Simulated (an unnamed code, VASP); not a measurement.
**Ti: VASP beside the unnamed code**

The input POSCAR:

```
Ti
1.0
   -1.5999750000      1.5999750000      1.6410000000
    1.5999750000     -1.5999750000      1.6410000000
    1.5999750000      1.5999750000     -1.6410000000
Ti
1
Direct
    0.0000000000      0.0000000000      0.0000000000
```

File INCAR.step1:

```
SYSTEM = Ti
PREC = Accurate ; ENCUT = 520
ISMEAR = 0 ; SIGMA = 0.15
LREAL = .False. ; LASPH = .True.
NELM = 60 ; NBANDS = 12
GGA = PE ; ALGO = Normal
EDIFF = 1E-4 ; LWAVE = .True.
LCHARG = .False.
```

The input INCAR.step2:

```
SYSTEM = Ti
PREC = Accurate ; ENCUT = 520
EDIFF = 1E-6 ; ISMEAR = 0
SIGMA = 0.15 ; LREAL = .False.
LASPH = .True. ; NELM = 60
ALGO = Normal ; ISIF = 2
LWAVE = .False. ; LCHARG = .False.
METAGGA = R2SCAN ; LMIXTAU = .True.
NBANDS = 12 ; ISTART = 1
```

The input KPOINTS:

```
regular mesh
0
Gamma
  20 20 20
  0 0 0
```

Input for the unnamed code:

```yaml
crystal:
  lattice:
    - [-1.599975, 1.599975, 1.641]
    - [1.599975, -1.599975, 1.641]
    - [1.599975, 1.599975, -1.641]
  atoms:
    - { symbol: Ti, position: [0.0, 0.0, 0.0] }
basis:
  ecutwfc: 500
kpoints:
  mp_grid: { grid: [20, 20, 20] }
hamiltonian:
  xc: r2scan
scf:
  occupations: { method: gaussian, width: 0.15 }
output:
  forces: true
  stress: true
  eigenvalues: true
```

Change from the starting cell: strain -0.025 along x and y, +0.000 along z, atoms carried along.

Alike in both runs: task single point; functional r2SCAN; k mesh 20 × 20 × 20; occupations gaussian, width 0.15 eV; no spin polarisation.

|  | VASP | unnamed code |
| --- | --- | --- |
| version | VASP 6.6.1 | unnamed code |
| potentials or method | VASP PAW PBE potentials, release 64 (Ti_sv) | scalar-relativistic, plane waves, PAW |
| plane-wave cutoff (eV) | 520 | 500 |
| valence electrons in the cell | 12 | 12 |

```tsv
	VASP	unnamed code	unnamed code less VASP
gap on the k mesh at the Fermi level (eV)	none	none	-
pressure (GPa)	3.1	2.8	-0.33
traceless stress, the component that is largest in VASP (GPa)	0.59	0.58	-0.006
```

VASP's potentials were made for PBE, not for r2SCAN. A gap of «none» marks a metal or a gap that the smearing closes. The functional is the same, so the differences come from potentials, cutoffs and numerics.

How long it took:

- unnamed code: 33 s of wall time on 1 thread of an Intel Xeon at 2.5 GHz (Skylake/Cascade Lake), started by `dft run input.yaml --threads 1 --pin off --max-ram 2560MiB --backend cpu --events-out ev --progress --plain --runs-dir out`.

Each run was timed once on a shared host, so it is rough. A run may also have computed things that aren't shown. The unnamed code was a development build.
